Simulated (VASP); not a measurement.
# EuOs (Pm-3m) in VASP: settings compared

EuOs is run at these levels: PBE, PBEsol, LDA; tasks: single point.

All numbers are computed with VASP 6.6.1; they aren't measurements. Logs are shortened: lines on timing, memory, paths and dates and some standing lists are left out, and cuts for length are marked.

## (1) The cell of the first run

The structure is cubic, space group Pm-3m (No. 221). Conventional cell: a = 3.456 Å, b = 3.456 Å, c = 3.456 Å, α = 90.00°, β = 90.00°, γ = 90.00°. Within 3.9 Å of Eu (site symmetry m-3m) lie 8 Os at 2.99 Å and 6 Eu at 3.46 Å. Os (site symmetry m-3m) has 8 Eu at 2.99 Å and 6 Os at 3.46 Å within 3.9 Å.

## (2) Single point, PBE, collinear spin, ferromagnetic start

File INCAR:

```
SYSTEM = EuOs
PREC = Accurate ; ENCUT = 520
EDIFF = 1E-6 ; ISMEAR = 0
SIGMA = 0.05 ; LREAL = .FALSE.
LASPH = .TRUE. ; NELM = 150
ALGO = Normal ; ISIF = 2
LWAVE = .FALSE. ; LCHARG = .FALSE.
ISPIN = 2 ; MAGMOM = 7 0
LORBIT = 11 ; LMAXMIX = 6
GGA = PE ; NBANDS = 24
```

File KPOINTS:

```
Automatic mesh
0
G
  10 10 10
  0 0 0
```

File POSCAR:

```
EuOs
1.0
    3.4560940622      0.0000000000      0.0000000000
    0.0000000000      3.4560940622      0.0000000000
    0.0000000000      0.0000000000      3.4560940622
Eu Os
1 1
Direct
    0.0000000000      0.0000000000      0.0000000000
    0.5000000000      0.5000000000      0.5000000000
```

Potentials or basis: VASP PAW PBE potentials, release 64 (Eu, Os).

Command:

```bash
$ cat potpaw_PBE.64/Eu/POTCAR potpaw_PBE.64/Os/POTCAR > POTCAR
$ mpirun -np 1 vasp_std > vasp.out
```

OUTCAR:

```text
SYSTEM = EuOs
   PREC = Accurate
   ENCUT = 520
   EDIFF = 1E-6
   ISMEAR = 0
   LREAL = .FALSE.
   LASPH = .TRUE.
   NELM = 150
   ISIF = 2
   ISPIN = 2
   LORBIT = 11
   GGA = PE

 ion  position               nearest neighbor table
   1  0.000  0.000  0.000-   2 2.99   2 2.99   2 2.99   2 2.99   2 2.99   2 2.99   2 2.99   2 2.99

   2  0.500  0.500  0.500-   1 2.99   1 2.99   1 2.99   1 2.99   1 2.99   1 2.99   1 2.99   1 2.99

  LATTYP: Found a simple cubic cell.
 ALAT       =     3.4560940622

  Lattice vectors:

 A1 = (   3.4560940622,   0.0000000000,   0.0000000000)
 A2 = (   0.0000000000,   3.4560940622,   0.0000000000)
 A3 = (   0.0000000000,   0.0000000000,   3.4560940622)

Analysis of symmetry for initial positions (statically):
=====================================================================
 Subroutine PRICEL returns:
 Original cell was already a primitive cell.

 Routine SETGRP: Setting up the symmetry group for a
 simple cubic supercell.

 Subroutine GETGRP returns: Found 48 space group operations
 (whereof 48 operations were pure point group operations)
 out of a pool of 48 trial point group operations.

The static configuration has the point symmetry O_h .

Analysis of symmetry for dynamics (positions and initial velocities):
=====================================================================
 Subroutine PRICEL returns:
 Original cell was already a primitive cell.

 Routine SETGRP: Setting up the symmetry group for a
 simple cubic supercell.

 Subroutine GETGRP returns: Found 48 space group operations
 (whereof 48 operations were pure point group operations)
 out of a pool of 48 trial point group operations.

The dynamic configuration has the point symmetry O_h .

Analysis of structural, dynamic, and magnetic symmetry:
=====================================================================
 Subroutine PRICEL returns:
 Original cell was already a primitive cell.

 Routine SETGRP: Setting up the symmetry group for a
 simple cubic supercell.

 Subroutine GETGRP returns: Found 48 space group operations
 (whereof 48 operations were pure point group operations)
 out of a pool of 48 trial point group operations.

The overall configuration has the point symmetry O_h .

 Subroutine INISYM returns: Found 48 space group operations
 (whereof 48 operations are pure point group operations),
 and found     1 'primitive' translations

----------------------------------------------------------------------------------------

                                     Primitive cell

  volume of cell :      41.2816

  direct lattice vectors                    reciprocal lattice vectors
     3.456094062  0.000000000  0.000000000     0.289343977  0.000000000  0.000000000
     0.000000000  3.456094062  0.000000000     0.000000000  0.289343977  0.000000000
     0.000000000  0.000000000  3.456094062     0.000000000  0.000000000  0.289343977

  length of vectors
     3.456094062  3.456094062  3.456094062     0.289343977  0.289343977  0.289343977

  position of ions in fractional coordinates (direct lattice)
     0.000000000  0.000000000  0.000000000
     0.500000000  0.500000000  0.500000000

  ion indices of the primitive-cell ions
   primitive index   ion index
                 1           1
                 2           2

----------------------------------------------------------------------------------------

 KPOINTS: Automatic mesh

Automatic generation of k-mesh.
 Grid dimensions read from file:
 generate k-points for:   10   10   10

 Generating k-lattice:

  Cartesian coordinates                     Fractional coordinates (reciprocal lattice)
     0.028934398  0.000000000  0.000000000     0.100000000  0.000000000  0.000000000
     0.000000000  0.028934398  0.000000000     0.000000000  0.100000000  0.000000000
     0.000000000  0.000000000  0.028934398     0.000000000  0.000000000  0.100000000

  Length of vectors
     0.028934398  0.028934398  0.028934398

  Shift w.r.t. Gamma in fractional coordinates (k-lattice)
     0.000000000  0.000000000  0.000000000

 Subroutine IBZKPT returns following result:
 ===========================================

 Found     56 irreducible k-points:

 Following reciprocal coordinates:
            Coordinates               Weight
  0.000000  0.000000  0.000000      1.000000
  0.100000  0.000000  0.000000      6.000000
  0.200000  0.000000  0.000000      6.000000
  0.300000  0.000000  0.000000      6.000000
  0.400000  0.000000  0.000000      6.000000
  0.500000  0.000000  0.000000      3.000000
[... 16 lines left out ...]
  0.200000  0.100000  0.100000     24.000000
  0.300000  0.100000  0.100000     24.000000
 [... further k-points ...]
   k-points           NKPTS =     56   k-points in BZ     NKDIM =     56   number of bands    NBANDS=     24
   number of dos      NEDOS =    301   number of ions     NIONS =      2
   total plane-waves  NPLWV =  21952
   dimension x,y,z NGX =    28 NGY =   28 NGZ =   28
   dimension x,y,z NGXF=    56 NGYF=   56 NGZF=   56
   ions per type =               1   1
   NGX,Y,Z   is equivalent  to a cutoff of  13.47, 13.47, 13.47 a.u.
   NGXF,Y,Z  is equivalent  to a cutoff of  26.94, 26.94, 26.94 a.u.
 SYSTEM =  EuOs
   PREC   = accura    normal or accurate (medium, high low for compatibility)
   ISTART =      0    job   : 0-new  1-cont  2-samecut
   ICHARG =      2    charge: 1-file 2-atom 10-const
   ISPIN  =      2    spin polarized calculation?
   LNONCOLLINEAR =      F non collinear calculations
   LSORBIT =      F    spin-orbit coupling
   LASPH  =      T    aspherical Exc in radial PAW
   ENCUT  =  520.0 eV  38.22 Ry    6.18 a.u.   6.43  6.43  6.43*2*pi/ulx,y,z
   NELM   =    150;   NELMIN=  2; NELMDL= -5     # of ELM steps
   EDIFF  = 0.1E-05   stopping-criterion for ELM
   LREAL  =      F    real-space projection
   EDIFFG = 0.1E-04   stopping-criterion for IOM
   NSW    =      0    number of steps for IOM
   IBRION =     -1    ionic relax: 0-MD 1-quasi-New 2-CG
   NFREE  =      0    steps in history (QN), initial steepest desc. (CG)
   ISIF   =      2    stress and relaxation
   ISYM   =      2    0-nonsym 1-usesym 2-fastsym
   POTIM  = 0.5000    time-step for ionic-motion
   TEBEG  =    0.0;   TEEND  =   0.0 temperature during run
   PSTRESS=    0.0 pullay stress
   NELECT =      25.0000    total number of electrons
   NUPDOWN=      -1.0000    fix difference up-down
   EMIN   =  10.00;   EMAX   =-10.00  energy-range for DOS
   EFERMI =   0.00;   METHOD = LEGACY
   ISMEAR =     0;   SIGMA  =   0.05  broadening in eV -4-tet -1-fermi 0-gaus
   EFERMI_NEDOS =   21; number of points for ismear=-14 and -15
   IALGO  =     38    algorithm
   IMIX   =      4    mixing-type and parameters
     AMIX     =   0.40;   BMIX     =  1.00
     AMIX_MAG =   1.60;   BMIX_MAG =  1.00
  volume/ion in A,a.u.               =      20.64       139.29
  Fermi-wavevector in a.u.,A,eV,Ry     =   1.385062  2.617388 26.101380  1.918397
  Thomas-Fermi vector in A             =   2.509508
   LORBIT       =     11    0 simple, 1 ext, 2 COOP (PROOUT), +10 PAW based schemes
   GGA     = PE    functional components
   LHFCALC =     F    Hartree Fock is set to
   AEXX    =    0.0000 exact exchange contribution
   IVDW    =     0    specifies the selected vdW correction
   LEPSILON=     F    determine dielectric tensor
   LRPA    =     F    only Hartree local field effects (RPA)
 spin polarized calculation
 Gauss-broadening in eV      SIGMA  =   0.05
  energy-cutoff  :      520.00
  volume of cell :       41.28
 maximum number of plane-waves:      1141
 NGX is ok and might be reduce to    28
   NGX = 13   NGY = 13   NGZ = 13

 number of electron      24.9999995 magnetization       5.7906071

 Free energy of the ion-electron system (eV)
  ---------------------------------------------------
  ext. energy  EPLUGINS =         0.00000000
  ---------------------------------------------------
  free energy    TOTEN  =       -21.62334650 eV

  energy without entropy =      -21.61649560  energy(sigma->0) =      -21.61992105

 E-fermi :   4.7045     XC(G=0): -12.0076

 val. band max:        4.7038919621   @ k =   0.4000   0.4000   0.2000
 cond. band min:       4.7047909173   @ k =   0.4000   0.4000   0.3000
 fundamental gap:      0.0008989552
 Fermi energy:         4.7045260235

 spin component 1

 k-point     1 :       0.0000    0.0000    0.0000
  band No.  band energies     occupation
      1     -36.0629      1.00000
      2     -14.3989      1.00000
      3     -14.3989      1.00000
      4     -14.3989      1.00000
      5      -1.2854      1.00000
      6       1.3879      1.00000
[... 16 lines left out ...]
     23      13.8458      0.00000
     24      13.8458      0.00000

 k-point     2 :       0.1000    0.0000    0.0000
  band No.  band energies     occupation
      1     -36.0575      1.00000
      2     -14.4852      1.00000
      3     -14.3953      1.00000
      4     -14.3953      1.00000
      5      -1.0627      1.00000
      6       1.4578      1.00000
[... 16 lines left out ...]
     23      13.1944      0.00000
     24      15.1619      0.00000

 k-point     3 :       0.2000    0.0000    0.0000
  band No.  band energies     occupation
      1     -36.0434      1.00000
      2     -14.7034      1.00000
      3     -14.3858      1.00000
      4     -14.3858      1.00000
      5      -0.4372      1.00000
      6       1.6534      1.00000
[... 16 lines left out ...]
     23      12.1351      0.00000
     24      17.0171      0.00000
[... 514 lines left out ...]
 k-point    23 :       0.2000    0.1000    0.1000
  band No.  band energies     occupation
      1     -36.0335      1.00000
      2     -14.6886      1.00000
      3     -14.4639      1.00000
      4     -14.4514      1.00000
      5      -0.0868      1.00000
      6       1.8897      1.00000
[... 16 lines left out ...]
     23      13.9831      0.00000
     24      16.1279      0.00000

 k-point    24 :       0.3000    0.1000    0.1000
  band No.  band energies     occupation
      1     -36.0166      1.00000
      2     -14.9335      1.00000
      3     -14.4419      1.00000
      4     -14.4393      1.00000
      5       0.7119      1.00000
      6       2.1018      1.00000
[... 16 lines left out ...]
     23      13.1376      0.00000
     24      17.2568      0.00000

 [... further k-points ...]

 spin component 2

 k-point     1 :       0.0000    0.0000    0.0000
  band No.  band energies     occupation
      1     -33.1905      1.00000
      2     -12.2965      1.00000
      3     -12.2965      1.00000
      4     -12.2965      1.00000
      5      -1.1014      1.00000
      6       1.2992      1.00000
[... 16 lines left out ...]
     23      14.3889      0.00000
     24      14.3889      0.00000

 k-point     2 :       0.1000    0.0000    0.0000
  band No.  band energies     occupation
      1     -33.1838      1.00000
      2     -12.4058      1.00000
      3     -12.2926      1.00000
      4     -12.2926      1.00000
      5      -0.8649      1.00000
      6       1.3675      1.00000
[... 16 lines left out ...]
     23      13.8071      0.00000
     24      15.8187      0.00000

 k-point     3 :       0.2000    0.0000    0.0000
  band No.  band energies     occupation
      1     -33.1661      1.00000
      2     -12.6784      1.00000
      3     -12.2826      1.00000
      4     -12.2826      1.00000
      5      -0.2073      1.00000
      6       1.5599      1.00000
[... 16 lines left out ...]
     23      13.1063      0.00000
     24      17.6239      0.00000
[... 514 lines left out ...]
 k-point    23 :       0.2000    0.1000    0.1000
  band No.  band energies     occupation
      1     -33.1537      1.00000
      2     -12.6603      1.00000
      3     -12.3797      1.00000
      4     -12.3623      1.00000
      5       0.1473      1.00000
      6       1.8019      1.00000
[... 16 lines left out ...]
     23      14.7638      0.00000
     24      16.8224      0.00000

 k-point    24 :       0.3000    0.1000    0.1000
  band No.  band energies     occupation
      1     -33.1325      1.00000
      2     -12.9584      1.00000
      3     -12.3524      1.00000
      4     -12.3492      1.00000
      5       0.9504      1.00000
      6       2.0169      1.00000
[... 16 lines left out ...]
     23      14.0679      0.00000
     24      17.8473      0.00000

 [... further k-points ...]

------------------------ aborting loop because EDIFF is reached ----------------------------------------

  FORCE on cell =-STRESS in cart. coord.  units (eV):
  Direction    XX          YY          ZZ          XY          YZ          ZX
  --------------------------------------------------------------------------------------
  -------------------------------------------------------------------------------------
  Total        0.0643250      0.0643250      0.0643250      0.0000000      0.0000000     -0.0000000
  in kB        2.4965126      2.4965126      2.4965126      0.0000000      0.0000000     -0.0000000
  external PRESSURE =       2.4965126 kB  Pullay stress =       0.0000000 kB

 VOLUME and BASIS-vectors are now :
 -----------------------------------------------------------------------------
  energy-cutoff  :      520.00
  volume of cell :       41.28
      direct lattice vectors                 reciprocal lattice vectors
     3.456094062  0.000000000  0.000000000     0.289343977  0.000000000  0.000000000
     0.000000000  3.456094062  0.000000000     0.000000000  0.289343977  0.000000000
     0.000000000  0.000000000  3.456094062     0.000000000  0.000000000  0.289343977

 POSITION                                       TOTAL-FORCE (eV/Angst)
 -----------------------------------------------------------------------------------
      0.00000      0.00000      0.00000         0.000000      0.000000      0.000000
      1.72805      1.72805      1.72805         0.000000      0.000000      0.000000
 -----------------------------------------------------------------------------------
    total drift:                               -0.000000      0.000000      0.000000

  FREE ENERGIE OF THE ION-ELECTRON SYSTEM (eV)
  ---------------------------------------------------
  free  energy   TOTEN  =       -21.6233464971 eV

  energy  without entropy=      -21.6164955955  energy(sigma->0) =      -21.61992105

 total charge

# of ion       s       p       d       f       tot
--------------------------------------------------
    1        2.084   5.716   0.672   6.350  14.822
    2        0.665   0.257   6.074   0.000   6.996
--------------------------------------------------
tot          2.749   5.973   6.746   6.350  21.818

 magnetization (x)

# of ion       s       p       d       f       tot
--------------------------------------------------
    1        0.000  -0.100   0.129   6.233   6.262
    2       -0.029   0.015  -0.721   0.000  -0.735
--------------------------------------------------
tot         -0.028  -0.085  -0.593   6.233   5.527
```

Wall time 5.7 min (1 thread of Oxide Virtual Turin-like, shared host); peak memory 0.22 GiB.

Results:

```yaml
Free_energy: -21.6233 eV
Pressure: 0.2 GPa
Net_moment: 5.79 μB per cell
Site_moments: Eu +6.26; Os -0.73 μB
Valence_electrons_inside_the_program's_atomic_spheres: Eu 14.82; Os 7.00
```

Caveat: spin-orbit coupling is left out, which moves the levels of the heavy elements; without U or exact exchange the f levels are misplaced, which can close gaps and shift moments and volumes. The state reached can hang on the start; a lower one may exist.

## (3) Single point, PBE, collinear spin, ferromagnetic start

File INCAR:

```
PREC = Accurate
ENCUT = 520
EDIFF = 1E-6
ISMEAR = 0
SIGMA = 0.05
LREAL = F
LASPH = T
NELM = 150
ALGO = Normal
ISIF = 2
LWAVE = F
LCHARG = F
ISPIN = 2
MAGMOM = 7 0
LORBIT = 11
LMAXMIX = 6
GGA = PE
NBANDS = 24
```

File KPOINTS:

```
Automatic mesh
0
Gamma
  10 10 10
```

POSCAR is that of step 2.

Potentials or basis: VASP PAW PBE potentials, release 64 (Eu, Os).

Command:

```bash
$ cat potpaw_PBE.64/Eu/POTCAR potpaw_PBE.64/Os/POTCAR > POTCAR
$ mpirun -np 1 vasp_std > vasp.out
```

Wall time 5.6 min (1 thread of Oxide Virtual Turin-like, shared host); peak memory 0.22 GiB.

Results (log left out):

```
Free energy                                           : -21.6233 eV
Pressure                                              : 0.2 GPa
Net moment                                            : 5.79 μB per cell
Site moments                                          : Eu +6.26; Os -0.73 μB
Valence electrons inside the program's atomic spheres : Eu 14.82; Os 7.00
```

Levels at points of the mesh, in eV from the Fermi level:
Spin up:
```tsv
k point	band 12	band 13	band 14	band 15	band 16	band 17	band 18	band 19
(0.00, 0.00, 0.00)	-0.51	-0.51	-0.45	-0.28	-0.28	-0.28	3.81	3.81
(0.50, 0.00, 0.00)	-0.42	-0.42	-0.06	0.38	0.38	0.89	1.04	1.78
(0.50, 0.50, 0.00)	-0.53	-0.53	-0.42	-0.38	1.18	1.35	3.06	3.06
(0.50, 0.50, 0.50)	-0.54	-0.54	-0.54	-0.45	-0.45	-0.45	1.25	1.25
```
Spin down:
| k point | band 8 | band 9 | band 10 | band 11 | band 12 | band 13 |
| --- | --- | --- | --- | --- | --- | --- |
| (0.00, 0.00, 0.00) | -0.65 | -0.65 | -0.65 | 3.95 | 3.95 | 3.95 |
| (0.50, 0.00, 0.00) | -0.81 | -0.81 | -0.40 | 1.08 | 1.88 | 3.77 |
| (0.50, 0.50, 0.00) | -1.86 | 0.69 | 1.03 | 2.80 | 2.80 | 3.89 |
| (0.50, 0.50, 0.50) | -0.19 | -0.19 | -0.19 | 0.76 | 0.76 | 2.02 |

Caveat: spin-orbit coupling is left out, which moves the levels of the heavy elements; without U or exact exchange the f levels are misplaced, which can close gaps and shift moments and volumes.

[end of part 1 of 2]
